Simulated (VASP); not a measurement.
Crystal: TeRu.

```
CELL_PARAMETERS angstrom
3.36585 0.00000 0.00000
0.00000 3.36585 0.00000
0.00000 0.00000 3.21616
ATOMIC_POSITIONS crystal
Te 0.00000 0.00000 0.00000
Ru 0.50000 0.50000 0.50000
```

```yaml
Program: VASP 6.6.1
Task: relaxation of cell and atoms
Functional: PBE
Potentials_or_basis: VASP PAW PBE potentials, release 64 (Te, Ru_pv)
Cutoff: 500 eV
k_mesh: 6 × 6 × 6
Occupations: gaussian, width 0.1 eV
Spin: no spin polarisation
```

At the start: pressure 0.0 GPa; volume 18.22 Å³/atom.

How do energy, volume and symmetry change on relaxing?

Over 3 steps the energy falls by 2.9 meV/atom; space group P4/mmm (No. 123, to 0.1 Å) before, Pm-3m (No. 221, to 0.1 Å).

Step by step:
| step | energy change (eV) | largest force (eV/Å) | pressure (GPa) | volume (Å³) |
| --- | --- | --- | --- | --- |
| 1 | 0.0000 | 0.0000 | 0.01 | 36.44 |
| 2 | -0.0050 | 0.0000 | 0.01 | 36.44 |
| 3 | -0.0057 | 0.0000 | 0.02 | 36.44 |

Final structure:
```cif
data_structure
_symmetry_space_group_name_H-M 'P 1'
_symmetry_Int_Tables_number 1
_cell_length_a 3.3372
_cell_length_b 3.3372
_cell_length_c 3.2720
_cell_angle_alpha 90.000
_cell_angle_beta 90.000
_cell_angle_gamma 90.000
_cell_volume 36.44
loop_
_atom_site_label
_atom_site_type_symbol
_atom_site_fract_x
_atom_site_fract_y
_atom_site_fract_z
_atom_site_occupancy
Te1 Te 0.00000 0.00000 0.00000 1
Ru1 Ru 0.50000 0.50000 0.50000 1
```

Timing: the PBE cell relaxation behind this (2 atoms in its input) took 43 s of wall time on one MPI rank of Intel Xeon 8481C. Launch command: `mpirun -np 1 vasp_std > vasp.out`. The host was shared, so the time is rough.
